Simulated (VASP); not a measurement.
# Mo (I4/mmm) in VASP: further runs

Mo is run at these levels: PBEsol; tasks: single point.

Everything below comes from runs of VASP 6.6.1. Logs are shortened: lines on timing, memory, paths and dates and some standing lists are left out, and cuts for length are marked.

## (1) The cell of the first run

The structure is tetragonal, space group I4/mmm (No. 139). Conventional cell: a = 3.142 Å, b = 3.142 Å, c = 3.378 Å, α = 90.00°, β = 90.00°, γ = 90.00°. Mo (site symmetry 4/mmm) has 14 Mo at 2.79 to 3.38 Å within 3.7 Å.

## (2) Single point, PBEsol (strain +0.0750 x Voigt [1, 0, 0, 0, 0, 0])

File INCAR:

```
SYSTEM = Mo
PREC = Accurate
ENCUT = 520
EDIFF = 1E-6
ISMEAR = 0
SIGMA = 0.15
LREAL = .FALSE.
LASPH = .TRUE.
NELM = 100
ALGO = Fast
ISIF = 2
LWAVE = .FALSE.
LCHARG = .FALSE.
GGA = PS
NBANDS = 13
```

File KPOINTS:

```
Automatic mesh
0
G
  22 22 22
  0 0 0
```

File POSCAR:

```
Mo
1.0
   -1.6888250000      1.5710000000      1.5710000000
    1.6888250000     -1.5710000000      1.5710000000
    1.6888250000      1.5710000000     -1.5710000000
Mo
1
Direct
    0.0000000000      0.0000000000      0.0000000000
```

Potentials or basis: VASP PAW PBE potentials, release 64 (Mo_sv).

The run is started by

```sh
cat potpaw_PBE.64/Mo_sv/POTCAR > POTCAR
mpirun -np 1 vasp_std > vasp.out
```

OUTCAR:

```text
SYSTEM = Mo
   PREC = Accurate
   ENCUT = 520
   EDIFF = 1E-6
   ISMEAR = 0
   LREAL = .FALSE.
   LASPH = .TRUE.
   NELM = 100
   ISIF = 2
   GGA = PS

 ion  position               nearest neighbor table
   1  0.000  0.000  0.000-

  LATTYP: Found a body centered tetragonal cell.
 ALAT       =     3.1420000000
 C/A-ratio  =     1.0750000000

  Lattice vectors:

 A1 = (  -1.6888250000,   1.5710000000,  -1.5710000000)
 A2 = (  -1.6888250000,  -1.5710000000,   1.5710000000)
 A3 = (   1.6888250000,   1.5710000000,   1.5710000000)

Analysis of symmetry for initial positions (statically):
=====================================================================
 Subroutine PRICEL returns:
 Original cell was already a primitive cell.

 Routine SETGRP: Setting up the symmetry group for a
 body centered tetragonal supercell.

 Subroutine GETGRP returns: Found 16 space group operations
 (whereof 16 operations were pure point group operations)
 out of a pool of 16 trial point group operations.

The static configuration has the point symmetry D_4h.

Analysis of symmetry for dynamics (positions and initial velocities):
=====================================================================
 Subroutine PRICEL returns:
 Original cell was already a primitive cell.

 Routine SETGRP: Setting up the symmetry group for a
 body centered tetragonal supercell.

 Subroutine GETGRP returns: Found 16 space group operations
 (whereof 16 operations were pure point group operations)
 out of a pool of 16 trial point group operations.

The dynamic configuration has the point symmetry D_4h.

 Subroutine INISYM returns: Found 16 space group operations
 (whereof 16 operations are pure point group operations),
 and found     1 'primitive' translations

----------------------------------------------------------------------------------------

                                     Primitive cell

  volume of cell :      16.6724

  direct lattice vectors                    reciprocal lattice vectors
    -1.688825000  1.571000000  1.571000000     0.000000000  0.318268619  0.318268619
     1.688825000 -1.571000000  1.571000000     0.296063831  0.000000000  0.318268619
     1.688825000  1.571000000 -1.571000000     0.296063831  0.318268619  0.000000000

  length of vectors
     2.790736799  2.790736799  2.790736799     0.450099797  0.434682305  0.434682305

  position of ions in fractional coordinates (direct lattice)
     0.000000000  0.000000000  0.000000000

  ion indices of the primitive-cell ions
   primitive index   ion index
                 1           1

----------------------------------------------------------------------------------------

 KPOINTS: Automatic mesh

Automatic generation of k-mesh.
 Grid dimensions read from file:
 generate k-points for:   22   22   22

 Generating k-lattice:

  Cartesian coordinates                     Fractional coordinates (reciprocal lattice)
     0.000000000  0.014466755  0.014466755     0.045454545  0.000000000  0.000000000
     0.013457447  0.000000000  0.014466755     0.000000000  0.045454545  0.000000000
     0.013457447  0.014466755  0.000000000     0.000000000  0.000000000  0.045454545

  Length of vectors
     0.020459082  0.019758287  0.019758287

  Shift w.r.t. Gamma in fractional coordinates (k-lattice)
     0.000000000  0.000000000  0.000000000

 Subroutine IBZKPT returns following result:
 ===========================================

 Found    834 irreducible k-points:

 Following reciprocal coordinates:
            Coordinates               Weight
  0.000000  0.000000  0.000000      1.000000
  0.045455  0.000000  0.000000      4.000000
  0.090909  0.000000  0.000000      4.000000
  0.136364  0.000000  0.000000      4.000000
  0.181818  0.000000  0.000000      4.000000
  0.227273  0.000000  0.000000      4.000000
[... 16 lines left out ...]
  0.454545  0.045455  0.000000     16.000000
  0.000000  0.090909  0.000000      8.000000
 [... further k-points ...]
   k-points           NKPTS =    834   k-points in BZ     NKDIM =    834   number of bands    NBANDS=     13
   number of dos      NEDOS =    301   number of ions     NIONS =      1
   total plane-waves  NPLWV =  13824
   dimension x,y,z NGX =    24 NGY =   24 NGZ =   24
   dimension x,y,z NGXF=    48 NGYF=   48 NGZF=   48
   ions per type =               1
   NGX,Y,Z   is equivalent  to a cutoff of  14.30, 14.30, 14.30 a.u.
   NGXF,Y,Z  is equivalent  to a cutoff of  28.59, 28.59, 28.59 a.u.
 SYSTEM =  Mo
   PREC   = accura    normal or accurate (medium, high low for compatibility)
   ISTART =      0    job   : 0-new  1-cont  2-samecut
   ICHARG =      2    charge: 1-file 2-atom 10-const
   ISPIN  =      1    spin polarized calculation?
   LNONCOLLINEAR =      F non collinear calculations
   LSORBIT =      F    spin-orbit coupling
   LASPH  =      T    aspherical Exc in radial PAW
   ENCUT  =  520.0 eV  38.22 Ry    6.18 a.u.   5.19  5.19  5.19*2*pi/ulx,y,z
   NELM   =    100;   NELMIN=  2; NELMDL= -5     # of ELM steps
   EDIFF  = 0.1E-05   stopping-criterion for ELM
   LREAL  =      F    real-space projection
   EDIFFG = 0.1E-04   stopping-criterion for IOM
   NSW    =      0    number of steps for IOM
   IBRION =     -1    ionic relax: 0-MD 1-quasi-New 2-CG
   NFREE  =      0    steps in history (QN), initial steepest desc. (CG)
   ISIF   =      2    stress and relaxation
   ISYM   =      2    0-nonsym 1-usesym 2-fastsym
   POTIM  = 0.5000    time-step for ionic-motion
   TEBEG  =    0.0;   TEEND  =   0.0 temperature during run
   PSTRESS=    0.0 pullay stress
   NELECT =      14.0000    total number of electrons
   NUPDOWN=      -1.0000    fix difference up-down
   EMIN   =  10.00;   EMAX   =-10.00  energy-range for DOS
   EFERMI =   0.00;   METHOD = LEGACY
   ISMEAR =     0;   SIGMA  =   0.15  broadening in eV -4-tet -1-fermi 0-gaus
   EFERMI_NEDOS =   21; number of points for ismear=-14 and -15
   IALGO  =     68    algorithm
   IMIX   =      4    mixing-type and parameters
     AMIX     =   0.40;   BMIX     =  1.00
     AMIX_MAG =   1.60;   BMIX_MAG =  1.00
  volume/ion in A,a.u.               =      16.67       112.51
  Fermi-wavevector in a.u.,A,eV,Ry     =   1.544490  2.918663 32.456020  2.385450
  Thomas-Fermi vector in A             =   2.650004
   LORBIT       =      0    0 simple, 1 ext, 2 COOP (PROOUT), +10 PAW based schemes
   GGA     = PS    functional components
   LHFCALC =     F    Hartree Fock is set to
   AEXX    =    0.0000 exact exchange contribution
   IVDW    =     0    specifies the selected vdW correction
   LEPSILON=     F    determine dielectric tensor
   LRPA    =     F    only Hartree local field effects (RPA)
 non-spin polarized calculation
 RMM-DIIS sequential band-by-band and
 Gauss-broadening in eV      SIGMA  =   0.15
  energy-cutoff  :      520.00
  volume of cell :       16.67
 maximum number of plane-waves:       460
 NGX is ok and might be reduce to    24

 number of electron      14.0000000 magnetization

 Free energy of the ion-electron system (eV)
  ---------------------------------------------------
  ext. energy  EPLUGINS =         0.00000000
  ---------------------------------------------------
  free energy    TOTEN  =       -11.65079076 eV

  energy without entropy =      -11.64296308  energy(sigma->0) =      -11.64687692

 E-fermi :  11.4401     XC(G=0): -13.1672

 val. band max:       11.4342003745   @ k =   0.3182  -0.3182   0.3182
 cond. band min:      11.4431433439   @ k =  -0.4545   0.4545   0.2727
 fundamental gap:      0.0089429694
 Fermi energy:        11.4401456223

 k-point     1 :       0.0000    0.0000    0.0000
  band No.  band energies     occupation
      1     -49.7346      2.00000
      2     -23.1662      2.00000
      3     -23.1519      2.00000
      4     -23.1519      2.00000
      5       4.3957      2.00000
      6      10.0146      2.00000
      7      10.0146      2.00000
      8      10.7333      2.00000
      9      12.4779      0.00000
     10      13.3804      0.00000
     11      25.3717      0.00000
     12      26.6444      0.00000
     13      26.6444      0.00000

 k-point     2 :       0.0455    0.0000    0.0000
  band No.  band energies     occupation
      1     -49.7303      2.00000
      2     -23.1764      2.00000
      3     -23.1748      2.00000
      4     -23.1531      2.00000
      5       4.4862      2.00000
      6       9.9579      2.00000
      7      10.0962      2.00000
      8      10.7133      2.00000
      9      12.4929      0.00000
     10      13.3118      0.00000
     11      25.5286      0.00000
     12      26.7072      0.00000
     13      26.7839      0.00000

 k-point     3 :       0.0909    0.0000    0.0000
  band No.  band energies     occupation
      1     -49.7179      2.00000
      2     -23.2474      2.00000
      3     -23.1998      2.00000
      4     -23.1565      2.00000
      5       4.7499      2.00000
      6       9.7969      2.00000
      7      10.3387      2.00000
      8      10.6425      2.00000
      9      12.5388      0.00000
     10      13.1487      0.00000
     11      25.9889      0.00000
     12      26.8682      0.00000
     13      27.1464      0.00000

 k-point     4 :       0.1364    0.0000    0.0000
  band No.  band energies     occupation
      1     -49.6982      2.00000
      2     -23.3582      2.00000
      3     -23.2390      2.00000
      4     -23.1620      2.00000
      5       5.1622      2.00000
      6       9.5554      2.00000
      7      10.5018      2.00000
      8      10.7358      2.00000
      9      12.6186      0.00000
     10      12.9904      0.00000
     11      26.7245      0.00000
     12      27.0325      0.00000
     13      27.5770      0.00000

 k-point     5 :       0.1818    0.0000    0.0000
  band No.  band energies     occupation
      1     -49.6728      2.00000
      2     -23.4984      2.00000
      3     -23.2889      2.00000
      4     -23.1690      2.00000
      5       5.6734      2.00000
      6       9.2642      2.00000
      7      10.3098      2.00000
      8      11.2759      1.87846
      9      12.7350      0.00000
     10      12.9242      0.00000
     11      27.0186      0.00000
     12      27.6964      0.00000
     13      27.8480      0.00000
[... 257 lines left out ...]
 k-point    22 :       0.4091    0.0455    0.0000
  band No.  band energies     occupation
      1     -49.5296      2.00000
      2     -24.2305      2.00000
      3     -23.5629      2.00000
      4     -23.2170      2.00000
      5       6.5655      2.00000
      6       7.9545      2.00000
      7      12.3133      0.00000
      8      13.5667      0.00000
      9      13.9364      0.00000
     10      15.6029      0.00000
     11      23.1772      0.00000
     12      23.5171      0.00000
     13      27.4339      0.00000

 k-point    23 :       0.4545    0.0455    0.0000
  band No.  band energies     occupation
      1     -49.5209      2.00000
      2     -24.2722      2.00000
      3     -23.5794      2.00000
      4     -23.2194      2.00000
      5       6.4957      2.00000
      6       7.8857      2.00000
      7      12.7626      0.00000
      8      13.5650      0.00000
      9      14.1105      0.00000
     10      16.0024      0.00000
     11      22.6127      0.00000
     12      23.1983      0.00000
     13      26.8780      0.00000

 k-point    24 :       0.0000    0.0909    0.0000
  band No.  band energies     occupation
      1     -49.7189      2.00000
      2     -23.2562      2.00000
      3     -23.1797      2.00000
      4     -23.1589      2.00000
      5       4.7250      2.00000
      6       9.9939      2.00000
      7      10.0403      2.00000
      8      10.8410      2.00000
      9      12.3259      0.00000
     10      13.2859      0.00000
     11      25.8453      0.00000
     12      26.9163      0.00000
     13      27.1925      0.00000

 [... further k-points ...]

------------------------ aborting loop because EDIFF is reached ----------------------------------------

  FORCE on cell =-STRESS in cart. coord.  units (eV):
  Direction    XX          YY          ZZ          XY          YZ          ZX
  --------------------------------------------------------------------------------------
  -------------------------------------------------------------------------------------
  Total       -3.1474201     -1.3420700     -1.3420700      0.0000000      0.0000000     -0.0000000
  in kB     -302.4602394   -128.9700130   -128.9700130      0.0000000      0.0000000     -0.0000000
  external PRESSURE =    -186.8000885 kB  Pullay stress =       0.0000000 kB

 VOLUME and BASIS-vectors are now :
 -----------------------------------------------------------------------------
  energy-cutoff  :      520.00
  volume of cell :       16.67
      direct lattice vectors                 reciprocal lattice vectors
    -1.688825000  1.571000000  1.571000000     0.000000000  0.318268619  0.318268619
     1.688825000 -1.571000000  1.571000000     0.296063831  0.000000000  0.318268619
     1.688825000  1.571000000 -1.571000000     0.296063831  0.318268619  0.000000000

 POSITION                                       TOTAL-FORCE (eV/Angst)
 -----------------------------------------------------------------------------------
      0.00000      0.00000      0.00000        -0.000000     -0.000000     -0.000000
 -----------------------------------------------------------------------------------
    total drift:                               -0.000000      0.000000      0.000000

  FREE ENERGIE OF THE ION-ELECTRON SYSTEM (eV)
  ---------------------------------------------------
  free  energy   TOTEN  =       -11.6507907637 eV

  energy  without entropy=      -11.6429630758  energy(sigma->0) =      -11.64687692
```

It took 95 s on 1 thread of AMD EPYC 9R45 (Zen 5), shared host; peak memory 0.25 GiB.

What came out:

```yaml
Free_energy: -11.6508 eV
Pressure: -18.7 GPa
Band_gap_on_the_k_mesh: zero (bands 7 and 8 overlap by 4.44 eV)
```

Stress tensor (GPa, compression positive):
```
-30.25   0.00   0.00
  0.00 -12.90   0.00
  0.00   0.00 -12.90
```

Levels at points of the mesh, in eV from the Fermi level:
```tsv
k point	band 5	band 6	band 7	band 8	band 9	band 10
(0.00, 0.00, 0.00)	-7.04	-1.43	-1.43	-0.71	1.04	1.94
(0.50, 0.00, 0.00)	-5.01	-3.59	1.77	2.16	2.45	4.45
(0.00, 0.50, 0.00)	-4.93	-2.80	0.97	1.25	2.24	4.26
(0.50, 0.50, 0.50)	-5.05	-4.88	3.52	3.76	3.76	7.35
```

Caveat: the cell differs from its parent crystal (strain +0.0750 x Voigt [1, 0, 0, 0, 0, 0]); the stress differs along the axes, from -30 to -13 GPa; the PAW data sets were made with another functional, which shifts forces and pressure a little.

## (3) Single point, PBEsol (strain +0.0875 x Voigt [1, 0, 0, 0, 0, 0])

File INCAR:

```
PREC = Accurate
ENCUT = 520
EDIFF = 1E-7
ISMEAR = 0
SIGMA = 0.15
LREAL = False
LASPH = True
NELM = 80
ALGO = Fast
ISIF = 2
LWAVE = False
LCHARG = True
GGA = PS
LELF = True
LVHAR = True
NBANDS = 13
```

File KPOINTS:

```
Automatic mesh
0
Gamma
  22 22 22
```

File POSCAR:

```
Mo
1.0
   -1.7084625000      1.5710000000      1.5710000000
    1.7084625000     -1.5710000000      1.5710000000
    1.7084625000      1.5710000000     -1.5710000000
Mo
1
Direct
    0.0000000000      0.0000000000      0.0000000000
```

Potentials or basis: VASP PAW PBE potentials, release 64 (Mo_sv).

The run is started by

```sh
cat potpaw_PBE.64/Mo_sv/POTCAR > POTCAR
mpirun -np 1 vasp_std > vasp.out
```

Run time: 2.1 min. Hardware: 1 thread of AMD EPYC 9R45 (Zen 5), shared host; peak memory 0.25 GiB.

Results (log left out):

* Free energy: -11.6122 eV
* Pressure: -20.7 GPa
* Band gap on the k mesh: zero (bands 7 and 8 overlap by 4.32 eV)

Stress tensor (GPa, compression positive):
```
-33.49   0.00   0.00
  0.00 -14.37   0.00
  0.00   0.00 -14.37
```

Levels at points of the mesh, in eV from the Fermi level:
```
           k point  band 3  band 4  band 5  band 6  band 7  band 8  band 9  band 10  band 11  band 12
(0.00, 0.00, 0.00)  -34.61  -34.61   -7.00   -1.42   -1.42   -0.61    0.95     1.96    13.81    15.27
(0.50, 0.00, 0.00)  -35.03  -34.68   -4.94   -3.60    1.80    2.21    2.47     4.38    11.07    11.57
(0.00, 0.50, 0.00)  -34.93  -34.62   -4.86   -2.70    0.86    1.20    2.25     4.16    10.29    11.94
(0.50, 0.50, 0.50)  -35.31  -35.31   -4.98   -4.78    3.45    3.71    3.71     7.08     9.21     9.21
```

Caveat: the cell differs from its parent crystal (strain +0.0875 x Voigt [1, 0, 0, 0, 0, 0]); the stress differs along the axes, from -33 to -14 GPa; the PAW data sets were made with another functional, which shifts forces and pressure a little.

## (4) Single point, PBEsol (strain +0.1000 x Voigt [1, 0, 0, 0, 0, 0])

File INCAR:

```
SYSTEM = Mo
PREC     = Accurate       ! precision mode
ENCUT    = 520            ! plane-wave cutoff, eV
EDIFF    = 1E-7           ! SCF threshold, eV
ISMEAR   = 0              ! smearing method
SIGMA    = 0.15           ! smearing width, eV
LREAL    = .FALSE.        ! projectors in reciprocal space
LASPH    = .TRUE.         ! aspherical terms in the spheres
NELM     = 60             ! most SCF steps
ALGO     = Fast           ! electronic algorithm
ISIF     = 2              ! what is computed and relaxed
LWAVE    = .FALSE.        ! write WAVECAR
LCHARG   = .TRUE.         ! write CHGCAR
GGA      = PS             ! functional
LELF     = .TRUE.         ! ELF
LVHAR    = .TRUE.       
NBANDS   = 13             ! bands
```

File KPOINTS:

```
regular mesh
0
G
  22 22 22
  0 0 0
```

File POSCAR:

```
Mo
1.0
   -1.7281000000      1.5710000000      1.5710000000
    1.7281000000     -1.5710000000      1.5710000000
    1.7281000000      1.5710000000     -1.5710000000
Mo
1
Direct
    0.0000000000      0.0000000000      0.0000000000
```

The run is started by

```sh
cat potpaw_PBE.64/Mo_sv/POTCAR > POTCAR
mpirun -np 1 vasp_std > vasp.out
```

Wall time 2.1 min (1 thread of AMD EPYC 9R45 (Zen 5), shared host); peak memory 0.25 GiB.

Results (log left out):

| Quantity | Value |
| --- | --- |
| Free energy | -11.5701 eV |
| Pressure | -22.6 GPa |
| Band gap on the k mesh | zero (bands 7 and 8 overlap by 4.21 eV) |

Stress tensor (GPa, compression positive):
```
-36.33   0.00   0.00
  0.00 -15.72   0.00
  0.00   0.00 -15.72
```

Levels at points of the mesh, in eV from the Fermi level:
| k point | band 4 | band 5 | band 6 | band 7 | band 8 | band 9 | band 10 | band 11 |
| --- | --- | --- | --- | --- | --- | --- | --- | --- |
| (0.00, 0.00, 0.00) | -34.63 | -6.95 | -1.41 | -1.41 | -0.51 | 0.86 | 1.97 | 13.70 |
| (0.50, 0.00, 0.00) | -34.70 | -4.88 | -3.60 | 1.82 | 2.27 | 2.49 | 4.32 | 10.98 |
| (0.00, 0.50, 0.00) | -34.64 | -4.79 | -2.60 | 0.74 | 1.15 | 2.26 | 4.07 | 10.11 |
| (0.50, 0.50, 0.50) | -35.29 | -4.91 | -4.69 | 3.38 | 3.67 | 3.67 | 6.83 | 9.23 |

Caveat: the cell differs from its parent crystal (strain +0.1000 x Voigt [1, 0, 0, 0, 0, 0]); the stress differs along the axes, from -36 to -16 GPa; the PAW data sets were made with another functional, which shifts forces and pressure a little.

## (5) Overview

```tsv
cell	further INCAR settings	gap on the mesh (eV)	pressure (GPa)
a = 2.791 Å, angles 105.5, 111.5, 111.5°, 1 atom	ALGO = Fast; EDIFF = 1e-06; NBANDS = 13	none	-18.7
a = 2.803 Å, angles 104.9, 111.8, 111.8°, 1 atom	ALGO = Fast; EDIFF = 1e-07; NBANDS = 13	none	-20.7
a = 2.815 Å, angles 104.2, 112.1, 112.1°, 1 atom	ALGO = Fast; EDIFF = 1e-07; NBANDS = 13	none	-22.6
```

Alike in all rows: task single point; level PBEsol; potentials or basis VASP PAW PBE potentials, release 64 (Mo_sv); no spin polarisation; k mesh 22 × 22 × 22; cutoff (eV) 520; smearing gaussian 0.15 eV.

Caveats: the PAW data sets were made with another functional, which shifts forces and pressure a little; the stress differs along the axes, from -30 to -13 GPa (at least some runs); the stress differs along the axes, from -33 to -14 GPa (at least some runs); the stress differs along the axes, from -36 to -16 GPa (at least some runs).

Absolute energies hang on the potentials; compare differences alone.
